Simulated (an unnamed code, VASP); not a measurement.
**Two plane-wave programs on Nb**

File POSCAR:

```
Nb
1.0
   -1.5807525000      1.5807525000      1.6639500000
    1.5807525000     -1.5807525000      1.6639500000
    1.5807525000      1.5807525000     -1.6639500000
Nb
1
Direct
    0.0000000000      0.0000000000      0.0000000000
```

The input INCAR.step1:

```
SYSTEM = Nb
PREC = Accurate
ENCUT = 520
ISMEAR = 0
SIGMA = 0.15
LREAL = .False.
LASPH = .True.
NELM = 60
NBANDS = 12
GGA = PE
ALGO = Normal
EDIFF = 1E-4
LWAVE = .True.
LCHARG = .False.
```

Contents of INCAR.step2:

```
SYSTEM = Nb
PREC = Accurate
ENCUT = 520
EDIFF = 1E-6
ISMEAR = 0
SIGMA = 0.15
LREAL = .False.
LASPH = .True.
NELM = 60
ALGO = Normal
ISIF = 2
LWAVE = .False.
LCHARG = .True.
METAGGA = R2SCAN
LMIXTAU = .True.
LELF = .True.
LVHAR = .True.
NBANDS = 12
ISTART = 1
```

Contents of KPOINTS:

```
Automatic mesh
0
Gamma
  20 20 20
  0 0 0
```

Input for the unnamed code:

```yaml
crystal:
  lattice:
    - [-1.5807525, 1.5807525, 1.66395]
    - [1.5807525, -1.5807525, 1.66395]
    - [1.5807525, 1.5807525, -1.66395]
  atoms:
    - { symbol: Nb, position: [0.0, 0.0, 0.0] }
basis:
  ecutwfc: 500
kpoints:
  mp_grid: { grid: [20, 20, 20] }
hamiltonian:
  xc: r2scan
scf:
  occupations: { method: gaussian, width: 0.15 }
output:
  forces: true
  stress: true
  eigenvalues: true
```

Change from the starting cell: strain -0.050 along x and y, +0.000 along z, atoms carried along.

Alike in both runs: task single point; functional r2SCAN; k mesh 20 × 20 × 20; occupations gaussian, width 0.15 eV; no spin polarisation.

|  | VASP | unnamed code |
| --- | --- | --- |
| version | VASP 6.6.1 | unnamed code |
| potentials or method | VASP PAW PBE potentials, release 64 (Nb_sv) | scalar-relativistic, plane waves, PAW |
| plane-wave cutoff (eV) | 520 | 500 |
| valence electrons in the cell | 13 | 13 |

The unnamed code gave:

| Item | Value |
| --- | --- |
| gap on the k mesh at the Fermi level (eV) | none |
| pressure (GPa) | 16.3 |
| traceless stress, the component that is largest in VASP (GPa) | -5.26 |

Q: Estimate VASP's values.

A: gap on the k mesh at the Fermi level (eV): none; pressure (GPa): 16.1; traceless stress, the component that is largest in VASP (GPa): -5.25.

VASP's potentials were made for PBE, not for r2SCAN. A gap of «none» marks a metal or a gap that the smearing closes. With one functional, cell and mesh, what is left measures potentials, basis and numerics.
